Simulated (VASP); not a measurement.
Here is a VASP 6.6.1 calculation.

File POSCAR:

```
NbC
1.0
    0.0000000000      2.2783758323      2.2783758323
    2.2783758323      0.0000000000      2.2783758323
    2.2783758323      2.2783758323      0.0000000000
Nb C
1 1
Direct
    0.0000000000      0.0000000000      0.0000000000
    0.5000000000      0.5000000000      0.5000000000
```

File INCAR.step1:

```
SYSTEM = NbC
PREC = Accurate ; ENCUT = 520
EDIFF = 1E-5 ; ISMEAR = -1
SIGMA = 0.05 ; LREAL = .False.
LASPH = .True. ; NELM = 120
ALGO = Normal ; ISIF = 2
LWAVE = .True. ; LCHARG = .False.
GGA = PE ; NBANDS = 16
GGA_COMPAT = .False.
```

Contents of INCAR.step2:

```
SYSTEM = NbC
PREC = Accurate ; ENCUT = 520
EDIFF = 1E-6 ; ISMEAR = -1
SIGMA = 0.05 ; LREAL = .False.
LASPH = .True. ; NELM = 120
ALGO = Normal ; ISIF = 2
LWAVE = .False. ; LCHARG = .False.
GGA = B5 ; LHFCALC = .True.
AEXX = 0.5 ; ALDAX = 0.5
AGGAX = 0.5 ; AGGAC = 1.0
ALDAC = 0.0 ; PRECFOCK = Normal
ISTART = 1 ; NBANDS = 16
GGA_COMPAT = .False.
```

The input KPOINTS:

```
regular mesh
0
Gamma
  5 5 5
  0 0 0
```

Potentials or basis: VASP PAW PBE potentials, release 64 (Nb_sv, C).

The run is started by

```bash
$ cat potpaw_PBE.64/Nb_sv/POTCAR potpaw_PBE.64/C/POTCAR > POTCAR
$ cp INCAR.step1 INCAR
$ mpirun -np 1 vasp_std > vasp.out
$ cp INCAR.step2 INCAR
$ mpirun -np 1 vasp_std > vasp.out
```

Q: What does it give for the pressure?

A: -18.2 GPa.

Q: What does it give for the band gap on the k mesh?

A: Zero (an odd number of electrons rules out a gap without spin polarisation).

Caveat: the k points lie up to 0.48 Å⁻¹ apart, too coarse for converged energies and pressures of a metal; the PAW data sets were made with another functional, which shifts forces and pressure a little; an odd number of electrons without spin polarisation forces a metal; a magnetic or distorted state may lie lower.

The BHLYP single point behind this (2 atoms in its input) took 19 min (wall time) on one MPI rank of virtual AMD Turin. The host was shared, so the time is rough.
